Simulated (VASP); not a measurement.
# ZrSe2 in VASP: single point with PBE+D4

Aim: the single point of ZrSe2 with PBE+D4.

Program: VASP 6.6.1. These are calculated values, not measurements. Logs are shortened: lines on timing, memory, paths and dates and some standing lists are left out, and cuts for length are marked.

### Step 1. The cell of the first run

The cell holds a slab with vacuum, 3 atoms: a = 3.817 Å, b = 3.817 Å, c = 26.560 Å, α = 90.00°, β = 90.00°, γ = 120.00°.

### Step 2. Single point, PBE+D4

Input file INCAR:

```
SYSTEM = ZrSe2
PREC = Accurate
ENCUT = 400
EDIFF = 1E-6
ISMEAR = 0
SIGMA = 0.04
LREAL = .False.
LASPH = .True.
NELM = 120
ALGO = Normal
ISIF = 2
LWAVE = .False.
LCHARG = .False.
LDIPOL = .True.
IDIPOL = 3
DIPOL = 0.5 0.5 0.334
GGA = PE
IVDW = 13
NBANDS = 19
GGA_COMPAT = .False.
NELMDL = -8
```

Input file KPOINTS:

```
Automatic mesh
0
Gamma
  12 12 1
  0 0 0
```

Input file POSCAR:

```
ZrSe2
1.0
    3.8171515683      0.0000000000      0.0000000000
   -1.9085757842      3.3057502282      0.0000000000
    0.0000000000      0.0000000000     26.5600000000
Se Zr
2 1
Direct
    0.3333333333      0.6666666667      0.2749386687
    0.6666666667      0.3333333333      0.3927035155
    0.0000000000      0.0000000000      0.3338835252
```

Potentials or basis: VASP PAW PBE potentials, release 64 (Se, Zr_sv).

Command:

```bash
> cat potpaw_PBE.64/Se/POTCAR potpaw_PBE.64/Zr_sv/POTCAR > POTCAR
> mpirun -np 1 vasp_std > vasp.out
```

OUTCAR:

```text
SYSTEM = ZrSe2
   PREC = Accurate
   ENCUT = 400
   EDIFF = 1E-6
   ISMEAR = 0
   LREAL = .False.
   LASPH = .True.
   NELM = 120
   ISIF = 2
   GGA = PE
   IVDW = 13
   NELMDL = -8

 ion  position               nearest neighbor table
   1  0.333  0.667  0.275-   3 2.70   3 2.70   3 2.70
   2  0.667  0.333  0.393-   3 2.70   3 2.70   3 2.70
   3  0.000  0.000  0.334-   2 2.70   2 2.70   2 2.70   1 2.70   1 2.70   1 2.70

  LATTYP: Found a hexagonal cell.
 ALAT       =     3.8171515683
 C/A-ratio  =     6.9580679532

  Lattice vectors:

 A1 = (   3.8171515683,   0.0000000000,   0.0000000000)
 A2 = (  -1.9085757842,   3.3057502282,   0.0000000000)
 A3 = (   0.0000000000,   0.0000000000,  26.5600000000)

Analysis of symmetry for initial positions (statically):
=====================================================================
 Subroutine PRICEL returns:
 Original cell was already a primitive cell.

 Routine SETGRP: Setting up the symmetry group for a
 hexagonal supercell.

 Subroutine GETGRP returns: Found  6 space group operations
 (whereof  6 operations were pure point group operations)
 out of a pool of 24 trial point group operations.

The static configuration has the point symmetry C_3v.

Analysis of symmetry for dynamics (positions and initial velocities):
=====================================================================
 Subroutine PRICEL returns:
 Original cell was already a primitive cell.

 Routine SETGRP: Setting up the symmetry group for a
 hexagonal supercell.

 Subroutine GETGRP returns: Found  6 space group operations
 (whereof  6 operations were pure point group operations)
 out of a pool of 24 trial point group operations.

The dynamic configuration has the point symmetry C_3v.

 Subroutine INISYM returns: Found  6 space group operations
 (whereof  6 operations are pure point group operations),
 and found     1 'primitive' translations

----------------------------------------------------------------------------------------

                                     Primitive cell

  volume of cell :     335.1487

  direct lattice vectors                    reciprocal lattice vectors
     3.817151568  0.000000000  0.000000000     0.261975450  0.151251597  0.000000000
    -1.908575784  3.305750228  0.000000000     0.000000000  0.302503193  0.000000000
     0.000000000  0.000000000 26.560000000     0.000000000  0.000000000  0.037650602

  length of vectors
     3.817151568  3.817151568 26.560000000     0.302503193  0.302503193  0.037650602

  position of ions in fractional coordinates (direct lattice)
     0.333333333  0.666666667  0.274938669
     0.666666667  0.333333333  0.392703516
     0.000000000  0.000000000  0.333883525

  ion indices of the primitive-cell ions
   primitive index   ion index
                 1           1
                 2           2
                 3           3

----------------------------------------------------------------------------------------

 KPOINTS: Automatic mesh

Automatic generation of k-mesh.
 Grid dimensions read from file:
 generate k-points for:   12   12    1

 Generating k-lattice:

  Cartesian coordinates                     Fractional coordinates (reciprocal lattice)
     0.021831288  0.012604300  0.000000000     0.083333333  0.000000000  0.000000000
     0.000000000  0.025208599  0.000000000     0.000000000  0.083333333  0.000000000
     0.000000000  0.000000000  0.037650602     0.000000000  0.000000000  1.000000000

  Length of vectors
     0.025208599  0.025208599  0.037650602

  Shift w.r.t. Gamma in fractional coordinates (k-lattice)
     0.000000000  0.000000000  0.000000000

 Subroutine IBZKPT returns following result:
 ===========================================

 Found     19 irreducible k-points:

 Following reciprocal coordinates:
            Coordinates               Weight
  0.000000  0.000000  0.000000      1.000000
  0.083333 -0.000000  0.000000      6.000000
  0.166667 -0.000000  0.000000      6.000000
  0.250000  0.000000  0.000000      6.000000
  0.333333 -0.000000  0.000000      6.000000
  0.416667  0.000000  0.000000      6.000000
[... 11 lines left out ...]
  0.333333  0.250000  0.000000     12.000000
  0.333333  0.333333  0.000000      2.000000
   k-points           NKPTS =     19   k-points in BZ     NKDIM =     19   number of bands    NBANDS=     19
   number of dos      NEDOS =    301   number of ions     NIONS =      3
   total plane-waves  NPLWV = 141120
   dimension x,y,z NGX =    28 NGY =   28 NGZ =  180
   dimension x,y,z NGXF=    56 NGYF=   56 NGZF=  360
   ions per type =               2   1
   NGX,Y,Z   is equivalent  to a cutoff of  12.19, 12.19, 11.27 a.u.
   NGXF,Y,Z  is equivalent  to a cutoff of  24.39, 24.39, 22.53 a.u.
 SYSTEM =  ZrSe2
   PREC   = accura    normal or accurate (medium, high low for compatibility)
   ISTART =      0    job   : 0-new  1-cont  2-samecut
   ICHARG =      2    charge: 1-file 2-atom 10-const
   ISPIN  =      1    spin polarized calculation?
   LNONCOLLINEAR =      F non collinear calculations
   LSORBIT =      F    spin-orbit coupling
   LASPH  =      T    aspherical Exc in radial PAW
   ENCUT  =  400.0 eV  29.40 Ry    5.42 a.u.   6.22  6.22 43.31*2*pi/ulx,y,z
   NELM   =    120;   NELMIN=  2; NELMDL= -8     # of ELM steps
   EDIFF  = 0.1E-05   stopping-criterion for ELM
   LREAL  =      F    real-space projection
   EDIFFG = 0.1E-04   stopping-criterion for IOM
   NSW    =      0    number of steps for IOM
   IBRION =     -1    ionic relax: 0-MD 1-quasi-New 2-CG
   NFREE  =      0    steps in history (QN), initial steepest desc. (CG)
   ISIF   =      2    stress and relaxation
   ISYM   =      2    0-nonsym 1-usesym 2-fastsym
   POTIM  = 0.5000    time-step for ionic-motion
   TEBEG  =    0.0;   TEEND  =   0.0 temperature during run
   PSTRESS=    0.0 pullay stress
   NELECT =      24.0000    total number of electrons
   NUPDOWN=      -1.0000    fix difference up-down
   EMIN   =  10.00;   EMAX   =-10.00  energy-range for DOS
   EFERMI =   0.00;   METHOD = LEGACY
   ISMEAR =     0;   SIGMA  =   0.04  broadening in eV -4-tet -1-fermi 0-gaus
   EFERMI_NEDOS =   21; number of points for ismear=-14 and -15
   IALGO  =     38    algorithm
   IMIX   =      4    mixing-type and parameters
     AMIX     =   0.40;   BMIX     =  1.00
     AMIX_MAG =   1.60;   BMIX_MAG =  1.00
  volume/ion in A,a.u.               =     111.72       753.90
  Fermi-wavevector in a.u.,A,eV,Ry     =   0.679829  1.284690  6.288162  0.462167
  Thomas-Fermi vector in A             =   1.758141
   LORBIT       =      0    0 simple, 1 ext, 2 COOP (PROOUT), +10 PAW based schemes
   GGA     = PE    functional components
   LHFCALC =     F    Hartree Fock is set to
   AEXX    =    0.0000 exact exchange contribution
   IVDW    =    13    specifies the selected vdW correction
   LEPSILON=     F    determine dielectric tensor
   LRPA    =     F    only Hartree local field effects (RPA)
 non-spin polarized calculation
 Gauss-broadening in eV      SIGMA  =   0.04
  energy-cutoff  :      400.00
  volume of cell :      335.15
 maximum number of plane-waves:      6135
 NGX is ok and might be reduce to    28
   NGX = 13   NGY = 13   NGZ = 87

 number of electron      24.0000002 magnetization

 dipolmoment           0.000000      0.000000     -0.000550 electrons x Angstroem

 Free energy of the ion-electron system (eV)
  ---------------------------------------------------
  ext. energy  EPLUGINS =         0.00000000
  ---------------------------------------------------
  free energy    TOTEN  =       -19.59172137 eV

  energy without entropy =      -19.59172137  energy(sigma->0) =      -19.59172137

 E-fermi :  -3.1388     XC(G=0):  -2.5729

 val. band max:       -3.4089342213   @ k =   0.0000   0.0000   0.0000
 cond. band min:      -2.8243413238   @ k =   0.5000   0.0000   0.0000
 fundamental gap:      0.5845928975
 Fermi energy:        -3.1387501402

 k-point     1 :       0.0000    0.0000    0.0000
  band No.  band energies     occupation
      1     -52.8479      2.00000
      2     -30.8822      2.00000
      3     -30.7785      2.00000
      4     -30.7785      2.00000
      5     -16.2666      2.00000
      6     -15.3716      2.00000
[... 11 lines left out ...]
     18       1.1520      0.00000
     19       1.9025      0.00000

 k-point     2 :       0.0833   -0.0000    0.0000
  band No.  band energies     occupation
      1     -52.8471      2.00000
      2     -30.8796      2.00000
      3     -30.7900      2.00000
      4     -30.7810      2.00000
      5     -16.2074      2.00000
      6     -15.3710      2.00000
[... 11 lines left out ...]
     18       1.3949      0.00000
     19       2.0304      0.00000

 k-point     3 :       0.1667   -0.0000    0.0000
  band No.  band energies     occupation
      1     -52.8451      2.00000
      2     -30.8724      2.00000
      3     -30.8213      2.00000
      4     -30.7877      2.00000
      5     -16.0421      2.00000
      6     -15.3684      2.00000
[... 11 lines left out ...]
     18       1.9562      0.00000
     19       2.3606      0.00000

 k-point     4 :       0.2500    0.0000    0.0000
  band No.  band energies     occupation
      1     -52.8424      2.00000
      2     -30.8672      2.00000
      3     -30.8590      2.00000
      4     -30.7969      2.00000
      5     -15.8103      2.00000
      6     -15.3583      2.00000
[... 11 lines left out ...]
     18       2.5032      0.00000
     19       2.8242      0.00000

 k-point     5 :       0.3333   -0.0000    0.0000
  band No.  band energies     occupation
      1     -52.8396      2.00000
      2     -30.9066      2.00000
      3     -30.8517      2.00000
      4     -30.8062      2.00000
      5     -15.5942      2.00000
      6     -15.3138      2.00000
[... 11 lines left out ...]
     18       2.5671      0.00000
     19       3.3806      0.00000

 k-point     6 :       0.4167    0.0000    0.0000
  band No.  band energies     occupation
      1     -52.8376      2.00000
      2     -30.9370      2.00000
      3     -30.8444      2.00000
      4     -30.8129      2.00000
      5     -15.4984      2.00000
      6     -15.2038      2.00000
[... 11 lines left out ...]
     18       2.2382      0.00000
     19       2.8533      0.00000

 k-point     7 :       0.5000    0.0000    0.0000
  band No.  band energies     occupation
      1     -52.8369      2.00000
      2     -30.9481      2.00000
      3     -30.8417      2.00000
      4     -30.8154      2.00000
      5     -15.4814      2.00000
      6     -15.1413      2.00000
[... 11 lines left out ...]
     18       2.1159      0.00000
     19       2.6413      0.00000

 k-point     8 :       0.0833    0.0833    0.0000
  band No.  band energies     occupation
      1     -52.8457      2.00000
      2     -30.8746      2.00000
      3     -30.8109      2.00000
      4     -30.7862      2.00000
      5     -16.0949      2.00000
      6     -15.3696      2.00000
[... 146 lines left out ...]
 k-point    15 :       0.3333    0.1667    0.0000
  band No.  band energies     occupation
      1     -52.8369      2.00000
      2     -30.9257      2.00000
      3     -30.8433      2.00000
      4     -30.8368      2.00000
      5     -15.4007      2.00000
      6     -15.2309      2.00000
[... 11 lines left out ...]
     18       3.1761      0.00000
     19       3.5626      0.00000

 k-point    16 :       0.4167    0.1667    0.0000
  band No.  band energies     occupation
      1     -52.8362      2.00000
      2     -30.9330      2.00000
      3     -30.8426      2.00000
      4     -30.8397      2.00000
      5     -15.3914      2.00000
      6     -15.1716      2.00000
[... 11 lines left out ...]
     18       3.1217      0.00000
     19       3.3606      0.00000

 k-point    17 :       0.2500    0.2500    0.0000
  band No.  band energies     occupation
      1     -52.8369      2.00000
      2     -30.9149      2.00000
      3     -30.8507      2.00000
      4     -30.8404      2.00000
      5     -15.3222      2.00000
      6     -15.3123      2.00000
[... 11 lines left out ...]
     18       3.7111      0.00000
     19       3.7953      0.00000

 k-point    18 :       0.3333    0.2500    0.0000
  band No.  band energies     occupation
      1     -52.8359      2.00000
      2     -30.9161      2.00000
      3     -30.8665      2.00000
      4     -30.8385      2.00000
      5     -15.3102      2.00000
      6     -15.2183      2.00000
[... 11 lines left out ...]
     18       3.7940      0.00000
     19       3.9383      0.00000

 k-point    19 :       0.3333    0.3333    0.0000
  band No.  band energies     occupation
      1     -52.8355      2.00000
      2     -30.8948      2.00000
      3     -30.8946      2.00000
      4     -30.8373      2.00000
      5     -15.2502      2.00000
      6     -15.2405      2.00000
[... 11 lines left out ...]
     18       3.9855      0.00000
     19       4.4785      0.00000

------------------------ aborting loop because EDIFF is reached ----------------------------------------

 vacuum level on the upper side and lower side of the slab       (xc-potential included)        -0.013        -0.005

  DFT-D4 for vdW energy calculation

  Edisp (eV):   -0.65777

  FORCE on cell =-STRESS in cart. coord.  units (eV):
  Direction    XX          YY          ZZ          XY          YZ          ZX
  --------------------------------------------------------------------------------------
  -------------------------------------------------------------------------------------
  Total      -0.81408    -0.81408     0.02872     0.00000    -0.00000     0.00000
  in kB      -3.89172    -3.89172     0.13729     0.00000    -0.00000     0.00000
  external pressure =       -2.55 kB  Pullay stress =        0.00 kB

 VOLUME and BASIS-vectors are now :
 -----------------------------------------------------------------------------
  energy-cutoff  :      400.00
  volume of cell :      335.15
      direct lattice vectors                 reciprocal lattice vectors
     3.817151568  0.000000000  0.000000000     0.261975450  0.151251597  0.000000000
    -1.908575784  3.305750228  0.000000000     0.000000000  0.302503193  0.000000000
     0.000000000  0.000000000 26.560000000     0.000000000  0.000000000  0.037650602

 POSITION                                       TOTAL-FORCE (eV/Angst)
 -----------------------------------------------------------------------------------
     -0.00000      2.20383      7.30237        -0.000000      0.000000     -0.010004
      1.90858      1.10192     10.43021        -0.000000     -0.000000      0.031610
      0.00000      0.00000      8.86795         0.000000     -0.000000     -0.021606
 -----------------------------------------------------------------------------------
    total drift:                                0.000000     -0.000000     -0.000180

  FREE ENERGIE OF THE ION-ELECTRON SYSTEM (eV)
  ---------------------------------------------------
  free  energy   TOTEN  =       -20.2494883104 eV

  energy  without entropy=      -20.2494883104  energy(sigma->0) =      -20.24948831

 vacuum level on the upper side and lower side of the slab         2.245         2.253
```

Run time: 3.1 min. Hardware: 1 thread of Intel Xeon (Emerald Rapids), shared host; peak memory 0.38 GiB.

What came out:

| Item | Value |
| --- | --- |
| Free energy | -20.2495 eV |
| Largest force | 0.032 eV/Å |
| Band gap on the k mesh | 0.58 eV (least direct gap 1.14 eV) |
| Dispersion energy per atom | -0.219 eV |

Forces in eV/Å, atoms in the order of the input:
```
Se   0.000  0.000 -0.010
Se   0.000  0.000  0.032
Zr   0.000  0.000 -0.022
```

Caveat: semilocal functionals underestimate gaps, and a narrow one can read as zero.
